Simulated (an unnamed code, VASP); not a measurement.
# Al3BN2 in VASP and in the unnamed code

Contents of INCAR:

```
SYSTEM = Al3BN2
  PREC = Accurate
  ENCUT = 600
  EDIFF = 1E-6
  ISMEAR = 0
  SIGMA = 0.2
  LREAL = .FALSE.
  LASPH = .TRUE.
  NELM = 120
  ALGO = Normal
  ISIF = 2
  LWAVE = .FALSE.
  LCHARG = .TRUE.
  GGA = PE
  LELF = .TRUE.
  LVHAR = .TRUE.
  NBANDS = 34
  GGA_COMPAT = .FALSE.
```

The input KPOINTS:

```
regular mesh
0
G
  6 6 4
  0 0 0
```

Contents of POSCAR:

```
Al3BN2
1.0
    5.1360416328      0.0000000000      0.0000000000
   -2.5680208164      4.4479425289      0.0000000000
    0.0000000000      0.0000000000      5.4225129960
Al B N
6 2 4
Direct
    0.5000000000      0.0000000000      0.2500000000
    0.5000000000      0.0000000000      0.7500000000
    1.0000000000      0.5000000000      0.2500000000
    1.0000000000      0.5000000000      0.7500000000
    0.5000000000      0.5000000000      0.2500000000
    0.5000000000      0.5000000000      0.7500000000
    1.0000000000      0.0000000000      0.2500000000
    1.0000000000      0.0000000000      0.7500000000
    0.3333333333      0.6666666667      0.0000000000
    0.3333333333      0.6666666667      0.5000000000
    0.6666666667      0.3333333333      0.5000000000
    0.6666666667      0.3333333333      0.0000000000
```

Input for the unnamed code:

```yaml
crystal:
  lattice:
    - [5.1360416328, 0.0, 0.0]
    - [-2.5680208164, 4.4479425289, 0.0]
    - [0.0, 0.0, 5.422512996]
  atoms:
    - { symbol: Al, position: [0.5, 0.0, 0.25] }
    - { symbol: Al, position: [0.5, 0.0, 0.75] }
    - { symbol: Al, position: [1.0, 0.5, 0.25] }
    - { symbol: Al, position: [1.0, 0.5, 0.75] }
    - { symbol: Al, position: [0.5, 0.5, 0.25] }
    - { symbol: Al, position: [0.5, 0.5, 0.75] }
    - { symbol: B, position: [1.0, 0.0, 0.25] }
    - { symbol: B, position: [1.0, 0.0, 0.75] }
    - { symbol: "N", position: [0.3333333333, 0.6666666667, 0.0] }
    - { symbol: "N", position: [0.3333333333, 0.6666666667, 0.5] }
    - { symbol: "N", position: [0.6666666667, 0.3333333333, 0.5] }
    - { symbol: "N", position: [0.6666666667, 0.3333333333, 0.0] }
basis:
  ecutwfc: 420
kpoints:
  mp_grid: { grid: [6, 6, 4] }
hamiltonian:
  xc: pbe
scf:
  occupations: { method: gaussian, width: 0.2 }
  lower_state_search: "off"
output:
  forces: true
  stress: true
  eigenvalues: true
```

Alike in both runs: task single point; functional PBE; k mesh 6 × 6 × 4; occupations gaussian, width 0.2 eV; no spin polarisation.

|  | VASP | unnamed code |
| --- | --- | --- |
| version | VASP 6.6.1 | unnamed code |
| potentials or method | VASP PAW PBE potentials, release 64 (Al, B, N) | scalar-relativistic, plane waves, PAW |
| plane-wave cutoff (eV) | 600 | 420 |
| valence electrons in the cell | 44 | 44 |

```tsv
	VASP	unnamed code	unnamed code less VASP
gap on the k mesh at the Fermi level (eV)	none	none	-
pressure (GPa)	-0.2	0.1	+0.30
traceless stress, the component that is largest in VASP (GPa)	0.46	0.49	+0.033
```

A gap of «none» marks a metal or a gap that the smearing closes. The functional is the same, so the differences come from potentials, cutoffs and numerics.

Run times:

- unnamed code: 5.6 s of wall time on 1 thread of an Intel Xeon at 2.7 GHz, started by `dft run input.yaml --threads 1 --pin off --max-ram 2560MiB --backend cpu --events-out ev --progress --plain --runs-dir out`.

Each run was timed once on a host shared with other jobs, which can slow it. A time includes anything else that the run computed. The unnamed code was a development build. These times show the scale of the cost.
